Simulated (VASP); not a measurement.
Set up this calculation in VASP 6.6.1, as the native input.

| Item | Value |
| --- | --- |
| Task | single point |
| Functional | PBE |
| Potentials or basis | VASP PAW PBE potentials, release 64 (Mo_sv, W_sv) |
| Cutoff | 500 eV |
| k mesh | 3 × 3 × 4 |
| Occupations | gaussian, width 0.2 eV |
| Spin | no spin polarisation |
| Dipole correction | no |
| Further INCAR settings | ALGO = Normal; EDIFF = 1e-06; NBANDS = 43 |

The structure of Mo2W3 lies in POSCAR:

```
Mo2W3
1.0
    4.7393994435      0.0000000000      0.0000000000
    0.0000000000      4.7393994435      0.0000000000
    0.0000000000      0.0000000000      4.9399683972
Mo W
2 3
Direct
    0.0000000000      0.5000000000      0.5000000000
    0.5000000000      0.0000000000      0.5000000000
    0.0000000000      0.5000000000      0.0000000000
    0.5000000000      0.0000000000      0.0000000000
    0.5000000000      0.5000000000      0.0000000000
```

The cell was generated, and may not be a known phase.

One way to write it, as run:

INCAR

```
SYSTEM = Mo2W3
PREC = Accurate ; ENCUT = 500
EDIFF = 1E-6 ; ISMEAR = 0
SIGMA = 0.2 ; LREAL = .FALSE.
LASPH = .TRUE. ; NELM = 120
ALGO = Normal ; ISIF = 2
LWAVE = .FALSE. ; LCHARG = .FALSE.
GGA = PE ; NBANDS = 43
GGA_COMPAT = .FALSE.
```

KPOINTS

```
regular mesh
0
G
  3 3 4
  0 0 0
```

Potentials or basis: VASP PAW PBE potentials, release 64 (Mo_sv, W_sv).

Command:

```bash
$ cat potpaw_PBE.64/Mo_sv/POTCAR potpaw_PBE.64/W_sv/POTCAR > POTCAR
$ mpirun -np 1 vasp_std > vasp.out
```

It gave:

```
Pressure               : 1.0 GPa
Band gap on the k mesh : zero (bands 35 and 36 overlap by 1.30 eV)
```

Caveat: the k points lie up to 0.44 Å⁻¹ apart, too coarse for converged energies and pressures of a metal; spin-orbit coupling is left out, which moves the levels of the heavy elements.

Run time: 46 s on 1 thread of Intel Xeon 8481C, on a shared host, peak memory 0.21 GiB.
